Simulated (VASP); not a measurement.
# SiGe3 (R3m) in VASP: a series of runs

SiGe3 is run at these levels: PBE, LDA; tasks: single point.

All numbers are computed with VASP 6.6.1; they aren't measurements. Logs are shortened: lines on timing, memory, paths and dates and some standing lists are left out, and cuts for length are marked.

### 1 The cell of the first run

The structure is trigonal, space group R3m (No. 160). Conventional cell: a = 3.968 Å, b = 3.968 Å, c = 19.402 Å, α = 90.00°, β = 90.00°, γ = 120.00°. Within 3.2 Å of Si (site symmetry 3m) lie 4 Ge at 2.40 to 2.42 Å. Ge (site symmetry 3m) has 4 Ge at 2.44 to 2.46 Å within 3.2 Å. Ge (site symmetry 3m) has 3 Si at 2.42 Å and 1 Ge at 2.46 Å within 3.2 Å. Ge (site symmetry 3m) has 1 Si at 2.40 Å and 3 Ge at 2.44 Å within 3.2 Å.

### 2 Single point, PBE

Input file INCAR:

```
SYSTEM = SiGe3
PREC = Accurate ; ENCUT = 520
EDIFF = 1E-6 ; ISMEAR = 0
SIGMA = 0.01 ; LREAL = .FALSE.
LASPH = .TRUE. ; NELM = 60
ALGO = Normal ; ISIF = 2
LWAVE = .FALSE. ; LCHARG = .TRUE.
GGA = PE ; LELF = .TRUE.
LVHAR = .TRUE. ; NBANDS = 31
```

Input file KPOINTS:

```
regular mesh
0
G
  4 4 4
  0 0 0
```

Input file POSCAR:

```
SiGe3
1.0
    1.9838896618      1.1453992303      6.4671925845
   -1.9838896618      1.1453992303      6.4671925845
    0.0000000000     -2.2907984605      6.4671925845
Si Ge
1 3
Direct
    1.0000856422      0.0000856422      0.0000856422
    0.5000462098      0.5000462098      0.5000462098
    0.3734068851      0.3734068851      0.3734068851
    0.8764612630      0.8764612630      0.8764612630
```

Potentials or basis: VASP PAW PBE potentials, release 64 (Si, Ge_d).

Run with:

```bash
$ cat potpaw_PBE.64/Si/POTCAR potpaw_PBE.64/Ge_d/POTCAR > POTCAR
$ mpirun -np 1 vasp_std > vasp.out
```

OUTCAR:

```text
SYSTEM = SiGe3
   PREC = Accurate
   ENCUT = 520
   EDIFF = 1E-6
   ISMEAR = 0
   LREAL = .FALSE.
   LASPH = .TRUE.
   NELM = 60
   ISIF = 2
   GGA = PE

 ion  position               nearest neighbor table
   1  0.000  0.000  0.000-   4 2.40   3 2.42   3 2.42   3 2.42
   2  0.500  0.500  0.500-   4 2.44   4 2.44   4 2.44   3 2.46
   3  0.373  0.373  0.373-   1 2.42   1 2.42   1 2.42   2 2.46
   4  0.876  0.876  0.876-   1 2.40   2 2.44   2 2.44   2 2.44

  LATTYP: Found a trigonal (rhomboedric) cell.
 ALAT       =     6.8609283273
 COS(alpha) =     0.8327757491

  Lattice vectors:

 A1 = (   1.9838896618,   1.1453992303,   6.4671925845)
 A2 = (  -1.9838896618,   1.1453992303,   6.4671925845)
 A3 = (   0.0000000000,  -2.2907984605,   6.4671925845)

Analysis of symmetry for initial positions (statically):
=====================================================================
 Subroutine PRICEL returns:
 Original cell was already a primitive cell.

 Routine SETGRP: Setting up the symmetry group for a
 trigonal (rhombohedral) supercell.

 Subroutine GETGRP returns: Found  6 space group operations
 (whereof  6 operations were pure point group operations)
 out of a pool of 12 trial point group operations.

The static configuration has the point symmetry C_3v.

Analysis of symmetry for dynamics (positions and initial velocities):
=====================================================================
 Subroutine PRICEL returns:
 Original cell was already a primitive cell.

 Routine SETGRP: Setting up the symmetry group for a
 trigonal (rhombohedral) supercell.

 Subroutine GETGRP returns: Found  6 space group operations
 (whereof  6 operations were pure point group operations)
 out of a pool of 12 trial point group operations.

The dynamic configuration has the point symmetry C_3v.

 Subroutine INISYM returns: Found  6 space group operations
 (whereof  6 operations are pure point group operations),
 and found     1 'primitive' translations

----------------------------------------------------------------------------------------

                                     Primitive cell

  volume of cell :      88.1742

  direct lattice vectors                    reciprocal lattice vectors
[... 76 lines left out ...]
   LASPH  =      T    aspherical Exc in radial PAW
   ENCUT  =  520.0 eV  38.22 Ry    6.18 a.u.  12.76 12.76 12.76*2*pi/ulx,y,z
   NELM   =     60;   NELMIN=  2; NELMDL= -5     # of ELM steps
   EDIFF  = 0.1E-05   stopping-criterion for ELM
   LREAL  =      F    real-space projection
   EDIFFG = 0.1E-04   stopping-criterion for IOM
   NSW    =      0    number of steps for IOM
   IBRION =     -1    ionic relax: 0-MD 1-quasi-New 2-CG
   NFREE  =      0    steps in history (QN), initial steepest desc. (CG)
   ISIF   =      2    stress and relaxation
   ISYM   =      2    0-nonsym 1-usesym 2-fastsym
   POTIM  = 0.5000    time-step for ionic-motion
   TEBEG  =    0.0;   TEEND  =   0.0 temperature during run
   PSTRESS=    0.0 pullay stress
   NELECT =      46.0000    total number of electrons
   NUPDOWN=      -1.0000    fix difference up-down
   EMIN   =  10.00;   EMAX   =-10.00  energy-range for DOS
   EFERMI =   0.00;   METHOD = LEGACY
   ISMEAR =     0;   SIGMA  =   0.01  broadening in eV -4-tet -1-fermi 0-gaus
   EFERMI_NEDOS =   21; number of points for ismear=-14 and -15
   IALGO  =     38    algorithm
   IMIX   =      4    mixing-type and parameters
     AMIX     =   0.40;   BMIX     =  1.00
     AMIX_MAG =   1.60;   BMIX_MAG =  1.00
  volume/ion in A,a.u.               =      22.04       148.76
  Fermi-wavevector in a.u.,A,eV,Ry     =   1.317893  2.490457 23.631185  1.736843
  Thomas-Fermi vector in A             =   2.447902
   LORBIT       =      0    0 simple, 1 ext, 2 COOP (PROOUT), +10 PAW based schemes
   GGA     = PE    functional components
   LHFCALC =     F    Hartree Fock is set to
   AEXX    =    0.0000 exact exchange contribution
   IVDW    =     0    specifies the selected vdW correction
   LEPSILON=     F    determine dielectric tensor
   LRPA    =     F    only Hartree local field effects (RPA)
 non-spin polarized calculation
 Gauss-broadening in eV      SIGMA  =   0.01
  energy-cutoff  :      520.00
  volume of cell :       88.17
 maximum number of plane-waves:      2425
 NGX is ok and might be reduce to    54
   NGX = 25   NGY = 25   NGZ = 25

 number of electron      45.9999997 magnetization

 Free energy of the ion-electron system (eV)
  ---------------------------------------------------
  ext. energy  EPLUGINS =         0.00000000
  ---------------------------------------------------
  free energy    TOTEN  =       -18.64548463 eV

  energy without entropy =      -18.64548463  energy(sigma->0) =      -18.64548463

 E-fermi :   5.2905     XC(G=0):  -9.7825

 val. band max:        5.1936689095   @ k =   0.0000   0.0000   0.0000
 cond. band min:       5.5776235208   @ k =   0.0000   0.0000   0.0000
 fundamental gap:      0.3839546113
 Fermi energy:         5.2904659563

 k-point     1 :       0.0000    0.0000    0.0000
  band No.  band energies     occupation
      1     -19.4842      2.00000
      2     -19.4842      2.00000
      3     -19.4820      2.00000
      4     -19.4171      2.00000
      5     -19.4171      2.00000
      6     -19.3481      2.00000
[... 431 lines left out ...]
     30      10.7909      0.00000
     31      11.3193      0.00000

------------------------ aborting loop because EDIFF is reached ----------------------------------------

  FORCE on cell =-STRESS in cart. coord.  units (eV):
  Direction    XX          YY          ZZ          XY          YZ          ZX
  --------------------------------------------------------------------------------------
  -------------------------------------------------------------------------------------
  Total        1.7039984      1.7039984      0.9725597      0.0000000      0.0000000      0.0000000
  in kB       30.9626632     30.9626632     17.6719887      0.0000000      0.0000000      0.0000000
  external PRESSURE =      26.5324383 kB  Pullay stress =       0.0000000 kB

 VOLUME and BASIS-vectors are now :
 -----------------------------------------------------------------------------
  energy-cutoff  :      520.00
  volume of cell :       88.17
      direct lattice vectors                 reciprocal lattice vectors
     1.983889662  1.145399230  6.467192585     0.252030145  0.145509672  0.051542200
    -1.983889662  1.145399230  6.467192585    -0.252030145  0.145509672  0.051542200
     0.000000000 -2.290798461  6.467192585     0.000000000 -0.291019345  0.051542200

 POSITION                                       TOTAL-FORCE (eV/Angst)
 -----------------------------------------------------------------------------------
      0.00000      0.00000      0.00166         0.000000      0.000000      0.000153
      0.00000      0.00000      9.70169         0.000000      0.000000      0.008634
      0.00000      0.00000      7.24468         0.000000     -0.000000     -0.075785
      0.00000      0.00000     17.00473         0.000000      0.000000      0.066998
 -----------------------------------------------------------------------------------
    total drift:                               -0.000000      0.000000      0.000031

  FREE ENERGIE OF THE ION-ELECTRON SYSTEM (eV)
  ---------------------------------------------------
  free  energy   TOTEN  =       -18.6454846341 eV

  energy  without entropy=      -18.6454846341  energy(sigma->0) =      -18.64548463
```

OSZICAR:

```text
N       E                     dE             d eps       ncg     rms          rms(c)
DAV:   1     0.401840812006E+03    0.40184E+03   -0.22451E+04   921   0.369E+03
DAV:   2     0.516116641531E+02   -0.35023E+03   -0.33413E+03   806   0.813E+02
DAV:   3    -0.151207781544E+02   -0.66732E+02   -0.65572E+02   967   0.191E+02
DAV:   4    -0.187875333929E+02   -0.36668E+01   -0.36620E+01   925   0.517E+01
DAV:   5    -0.188698495469E+02   -0.82316E-01   -0.82309E-01   939   0.888E+00    0.518E+00
DAV:   6    -0.187156364709E+02    0.15421E+00   -0.78427E-02  1088   0.445E+00    0.310E+00
DAV:   7    -0.186409469868E+02    0.74689E-01   -0.15236E-01   855   0.300E+00    0.229E-01
DAV:   8    -0.186439203152E+02   -0.29733E-02   -0.14384E-02  1058   0.204E+00    0.144E-01
DAV:   9    -0.186452675300E+02   -0.13472E-02   -0.20440E-03   890   0.118E+00    0.561E-02
DAV:  10    -0.186454310071E+02   -0.16348E-03   -0.26431E-04  1036   0.493E-01    0.302E-02
DAV:  11    -0.186454793133E+02   -0.48306E-04   -0.97341E-05   891   0.138E-01    0.853E-03
DAV:  12    -0.186454839653E+02   -0.46520E-05   -0.15858E-05   947   0.512E-02    0.288E-03
DAV:  13    -0.186454846341E+02   -0.66873E-06   -0.94799E-07   573   0.457E-02
   1 F= -.18645485E+02 E0= -.18645485E+02  d E =-.358363E-44
```

It took 80 s on 1 thread of AMD EPYC 7R13 (Zen 3), shared host; peak memory 0.35 GiB.

Results:

```
Free energy            : -18.6455 eV
Pressure               : 2.7 GPa
Largest force          : 0.076 eV/Å
Band gap on the k mesh : 0.38 eV, direct
```

Forces on the atoms (eV/Å):
```
Si   0.000  0.000  0.000
Ge   0.000  0.000  0.009
Ge   0.000  0.000 -0.076
Ge   0.000  0.000  0.067
```

Caveat: the k points lie up to 0.46 Å⁻¹ apart. A k mesh can miss the band edges.

### 3 Single point, LDA

Input file INCAR:

```
SYSTEM = SiGe3
ALGO = Normal
EDIFF = 1E-6
ENCUT = 520
ISIF = 2
ISMEAR = 0
LASPH = .True.
LCHARG = .False.
LREAL = .False.
LWAVE = .False.
NBANDS = 31
NELM = 80
PREC = Accurate
SIGMA = 0.01
```

Input file KPOINTS:

```
k-points
0
Gamma
  4 4 4
  0 0 0
```

POSCAR is that of step 2.

Potentials or basis: VASP PAW LDA potentials, release 64 (Si, Ge_d).

Run with:

```bash
$ cat potpaw_LDA.64/Si/POTCAR potpaw_LDA.64/Ge_d/POTCAR > POTCAR
$ mpirun -np 1 vasp_std > vasp.out
```

Wall time 74 s (1 thread of AMD EPYC 7R13 (Zen 3), shared host); peak memory 0.25 GiB.

The run converged. Its results:

- Free energy: -21.2480 eV
- Pressure: -1.8 GPa
- Largest force: 0.032 eV/Å
- Band gap on the k mesh: 0.26 eV, direct

Forces on the atoms (eV/Å):
```
Si   0.000  0.000  0.001
Ge   0.000  0.000  0.032
Ge   0.000  0.000 -0.031
Ge   0.000  0.000 -0.002
```

Stress tensor (GPa, compression positive):
```
-1.34  0.00  0.00
 0.00 -1.34  0.00
 0.00  0.00 -2.79
```

Levels at points of the mesh, in eV from the valence-band top:
| k point | band 20 | band 21 | band 22 | band 23 | band 24 | band 25 | band 26 | band 27 |
| --- | --- | --- | --- | --- | --- | --- | --- | --- |
| (0.00, 0.00, 0.00) | -1.41 | -0.05 | 0.00 | 0.00 | 0.26 | 0.73 | 2.45 | 2.45 |
| (0.50, 0.00, 0.00) | -3.75 | -3.68 | -2.49 | -2.27 | 1.16 | 1.53 | 4.17 | 4.35 |
| (0.50, 0.50, 0.00) | -3.06 | -3.04 | -1.37 | -1.37 | 0.27 | 0.58 | 0.80 | 3.58 |
| (0.50, 0.50, 0.50) | -1.05 | -1.05 | -0.72 | -0.72 | 0.81 | 0.89 | 3.30 | 3.30 |

Caveat: the k points lie up to 0.46 Å⁻¹ apart. A k mesh can miss the band edges.
